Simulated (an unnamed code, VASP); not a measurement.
One calculation of ZrS, two programs

```
Zr S
1.0
     0.00000    2.88750    2.62500
     2.62500    0.00000    2.62500
     2.62500    2.88750    0.00000
Zr S
1 1
Direct
  0.00000 0.00000 0.00000
  0.50000 0.50000 0.50000
```

Change from the starting cell: strain +0.1000 x Voigt [0, 1, 0, 0, 0, 0], atoms carried along.

Alike in both runs: task single point; functional PBEsol; k mesh 16 × 16 × 16; occupations gaussian, width 0.15 eV; no spin polarisation.

|  | VASP | unnamed code |
| --- | --- | --- |
| version | VASP 6.6.1 | unnamed code |
| potentials or method | VASP PAW PBE potentials, release 64 (Zr_sv, S) | scalar-relativistic, plane waves, PAW |
| plane-wave cutoff (eV) | 520 | 420 |
| valence electrons in the cell | 18 | 18 |

The unnamed code gave:

```
gap on the k mesh at the Fermi level (eV)                     : none
pressure (GPa)                                                : -13.1
traceless stress, the component that is largest in VASP (GPa) : -6.22
```

Task: What did VASP give for the same quantities?

Result: gap on the k mesh at the Fermi level (eV): none; pressure (GPa): -12.9; traceless stress, the component that is largest in VASP (GPa): -6.30.

VASP's potentials were made for PBE, not for PBEsol. A gap of «none» marks a metal or a gap that the smearing closes. The functional is the same, so the differences come from potentials, cutoffs and numerics.

Time and hardware:

|  | VASP | unnamed code |
| --- | --- | --- |
| wall time | not given | 25 s |
| run on | 1 core | 1 thread |
| processor | Intel Xeon 6975P-C (Granite Rapids) | Intel Xeon at 2.5 GHz (Skylake/Cascade Lake) |
| launch command | `mpirun -np 1 vasp_std > vasp.out` | `dft run input.yaml --threads 1 --pin off --max-ram 2560MiB --backend cpu --events-out ev --progress --plain --runs-dir out` |

Each run was timed once on a host shared with other jobs, which can slow it. A run may also have computed things that aren't shown. The unnamed code was a development build.
